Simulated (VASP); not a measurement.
Input of a VASP 6.6.1 run:

File POSCAR:

```
Be
1.0
    2.1680000000      0.0000000000      0.0000000000
    0.0000000000      3.7550000000      0.0000000000
    0.0000000000      0.0000000000      3.4160000000
Be
4
Direct
    0.6700000000      0.8200000000      0.7000000000
    0.3300000000      0.1800000000      0.7000000000
    0.1700000000      0.6800000000      0.3000000000
    0.8300000000      0.3200000000      0.3000000000
```

INCAR.step1

```
PREC     = Accurate       # precision mode
ENCUT    = 660            # plane-wave cutoff, eV
ISMEAR   = 1              # smearing method
SIGMA    = 0.1            # smearing width, eV
LREAL    = F              # projectors in reciprocal space
LASPH    = T              # aspherical terms in the spheres
NELM     = 120            # most SCF steps
NBANDS   = 12             # bands
GGA      = PE             # functional
ALGO     = Normal         # electronic algorithm
EDIFF    = 1E-5           # SCF threshold, eV
LWAVE    = T              # write WAVECAR
LCHARG   = F              # write CHGCAR
GGA_COMPAT= F
```

File INCAR.step2:

```
PREC     = Accurate       # precision mode
ENCUT    = 660            # plane-wave cutoff, eV
EDIFF    = 1E-6           # SCF threshold, eV
ISMEAR   = 1              # smearing method
SIGMA    = 0.1            # smearing width, eV
LREAL    = F              # projectors in reciprocal space
LASPH    = T              # aspherical terms in the spheres
NELM     = 120            # most SCF steps
ALGO     = Normal         # electronic algorithm
ISIF     = 2              # what is computed and relaxed
LWAVE    = F              # write WAVECAR
LCHARG   = F              # write CHGCAR
METAGGA  = R2SCAN         # meta-GGA
LMIXTAU  = T            
NBANDS   = 12             # bands
ISTART   = 1            
GGA_COMPAT= F
```

Contents of KPOINTS:

```
regular mesh
0
Gamma
  10 6 6
```

Potentials or basis: VASP PAW PBE potentials, release 64 (Be).

The run is started by

```console
$ cat potpaw_PBE.64/Be/POTCAR > POTCAR
$ cp INCAR.step1 INCAR
$ mpirun -np 1 vasp_std > vasp.out
$ cp INCAR.step2 INCAR
$ mpirun -np 1 vasp_std > vasp.out
```

Task: Estimate the pressure.

Result: 64.0 GPa.

Task: What does it give for the largest force?

Result: 7.882 eV/Å.

Task: Estimate the band gap on the k mesh.

Result: Zero (bands 4 and 5 overlap by 1.36 eV).

Forces on the atoms (eV/Å):
```
Be   4.080 -5.922  3.226
Be  -4.080  5.922  3.226
Be   4.080  5.922 -3.226
Be  -4.080 -5.922 -3.226
```

Caveat: the stress differs along the axes, from 35 to 89 GPa; the PAW data sets were made with another functional, which shifts forces and pressure a little.

Cost: the r2SCAN single point behind this (4 atoms in its input) needed 1.8 min of wall time on one MPI rank of Intel Xeon 8481C. The host was shared with other jobs, which can slow a run.
